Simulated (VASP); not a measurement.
## Sr: electric field gradients with LDA

Sr:

```xyz
1
Lattice="0.0000 2.9802 2.9802 2.9802 0.0000 2.9802 2.9802 2.9802 0.0000" Properties=species:S:1:pos:R:3 pbc="T T T"
Sr    0.0000    0.0000    0.0000
```

This cell differs from its parent crystal: volume scaled by 0.94.

| Property | Result |
| --- | --- |
| Program | VASP 6.6.1 |
| Task | electric field gradients |
| Functional | LDA |
| Potentials or basis | VASP PAW LDA potentials, release 64 (Sr_sv) |
| Cutoff | 520 eV |
| k mesh | 10 × 10 × 10 |
| Occupations | fermi-dirac, width 0.08 eV |
| Spin | no spin polarisation |
| Dipole correction | no |
| Further INCAR settings | ALGO = Normal; EDIFF = 1e-08; NBANDS = 11 |

The pressure is -1.0 GPa and the band gap on the k mesh is zero (band 5 reaches 1.59 eV, above the bottom of band 6 at 1.57 eV).

Levels at points of the mesh, in eV from the Fermi level:
```tsv
k point	band 2	band 3	band 4	band 5	band 6	band 7	band 8	band 9
(0.00, 0.00, 0.00)	-18.37	-18.37	-18.37	-3.73	2.27	2.27	2.27	3.79
(0.50, 0.00, 0.00)	-18.60	-18.40	-18.40	-1.20	0.17	2.12	2.12	4.88
(0.50, 0.50, 0.00)	-18.59	-18.46	-18.46	-0.72	0.24	1.17	4.88	5.19
```

Run time: 12 s on 1 thread of Intel(R) Xeon(R) Platinum 8375C CPU @ 2.90GHz (Ice Lake) (shared host), peak memory 0.16 GiB.

Caveat: without QUAD_EFG the Cq values of the log hold for a quadrupole moment of 1 mb, not for the nuclei.
